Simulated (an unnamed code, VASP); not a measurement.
# Two plane-wave programs on Ti

```xyz
3
Lattice="4.4511 0.0000 0.0000 -2.2255 3.8547 0.0000 0.0000 0.0000 2.7704" Properties=species:S:1:pos:R:3 pbc="T T T"
Ti    0.0000    0.0000    0.0000
Ti    0.0000    2.5698    1.3139
Ti    2.2255    1.2849    1.4565
```

Change from the starting cell: mode 4 frozen in at -0.071 Å and mode 5 at +0.000 Å (largest displacements).

Alike in both runs: task single point; functional LDA; k mesh 12 × 12 × 14; occupations gaussian, width 0.15 eV; no spin polarisation.

```csv
,VASP,unnamed code
version,VASP 6.6.1,unnamed code
potentials or method,"VASP PAW LDA potentials, release 64 (Ti_sv)","scalar-relativistic, plane waves, PAW"
plane-wave cutoff (eV),520,520
valence electrons in the cell,36,36
```

The unnamed code gave:

```
gap on the k mesh at the Fermi level (eV)                     : none
pressure (GPa)                                                : 0.0
traceless stress, the component that is largest in VASP (GPa) : 0.33
rms of the force components (eV/Å)                            : 0.114
```

Problem. Which values does VASP return?

Solution. gap on the k mesh at the Fermi level (eV): none; pressure (GPa): -0.2; traceless stress, the component that is largest in VASP (GPa): 0.35; rms of the force components (eV/Å): 0.112.

The unnamed code warns that its potentials were made for another functional, while VASP's fit it. LDA's correlation is that of Perdew and Zunger in VASP and of Perdew and Wang (1992) in the unnamed code. Atom by atom the forces differ by 0.002 eV/Å (rms over components). A gap of «none» marks a metal or a gap that the smearing closes.

Run times:

|  | VASP | unnamed code |
| --- | --- | --- |
| wall time | not given | 19 s |
| run on | 1 core | 2 threads |
| processor | AMD EPYC 9R45 (Zen 5) | Arm Neoverse N1 |
| launch command | `mpirun -np 1 vasp_std > vasp.out` | `dft run input.yaml --threads 2 --pin off --max-ram 4096MiB --backend cpu --events-out ev --progress --plain --runs-dir out` |

Each time is that of a single run on a shared host, so it is rough. A run may also have computed things that aren't shown. The unnamed code was a development build.
